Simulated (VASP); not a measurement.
# ZnO (zincite): elastic constants with PBE

Crystal: ZnO (zincite).

```
Zn O
1.0
     3.24931    0.00000    0.00000
    -1.62465    2.81398    0.00000
     0.00000    0.00000    5.20571
Zn O
2 2
Direct
  0.33333 0.66667 0.50000
  0.66667 0.33333 0.00000
  0.66667 0.33333 0.37901
  0.33333 0.66667 0.87901
```

| Property | Result |
| --- | --- |
| Program | VASP 6.6.1 |
| Task | elastic constants |
| Functional | PBE |
| Potentials or basis | VASP PAW PBE potentials, release 64 (Zn, O) |
| Cutoff | 600 eV |
| k mesh | 9 × 9 × 5 |
| Occupations | gaussian, width 0.01 eV |
| Spin | no spin polarisation |
| Dipole correction | no |
| Ions in elastic constants | relaxed |
| Further INCAR settings | ALGO = Normal; EDIFF = 1e-08; IBRION = 6; POTIM = 0.015; NSW = 1; ISIF = 3 |

```
Voigt bulk modulus                                      : 154 GPa
Highest phonon frequency at Γ, LO-TO splitting left out : 548 cm⁻¹
```

Phonon frequencies in cm⁻¹ (negative: imaginary):
| q point | frequencies |
| --- | --- |
| (0.000, 0.000, 0.000) | 0 0 0 82 82 257 391 395 395 429 429 548 |

Elastic tensor in Voigt notation (GPa, in the Cartesian axes of the cell as first typed):
```
205 134 122   0   0   0
134 205 122   0   0   0
122 122 220   0   0   0
  0   0   0  32   0   0
  0   0   0   0  32   0
  0   0   0   0   0  35
```

Clamped-ion elastic tensor (GPa):
```
280 102  75   0   0   0
102 280  75   0   0   0
 75  75 321   0   0   0
  0   0   0  53   0   0
  0   0   0   0  53   0
  0   0   0   0   0  89
```

It took 32 min on 1 thread of Intel(R) Xeon(R) Platinum 8259CL CPU @ 2.50GHz (Skylake/Cascade Lake), with other jobs on the host, peak memory 0.48 GiB.

Note on the elastic constants: the pressures along x, y and z are 5.2, 5.2 and 7.0 GPa, from the first "in kB" line of OUTCAR. With IBRION = 6, VASP's tables follow a convention in which the nine constants of the upper-left block (C11, C12, …, C33) lack the cell's pressure, while stability, moduli and sound speeds follow from the slopes of stress against strain, which include it. So each of those nine had the mean of the pressures along its two axes added, and the others, such as C44, are unchanged. For a stress that isn't hydrostatic this is approximate, and the constants may still be off by about 1.8 GPa. That makes C11 205 GPa in place of 200, and the Voigt bulk modulus 154 GPa in place of 148.

Caveat: the cell is under stress, which shifts elastic constants.
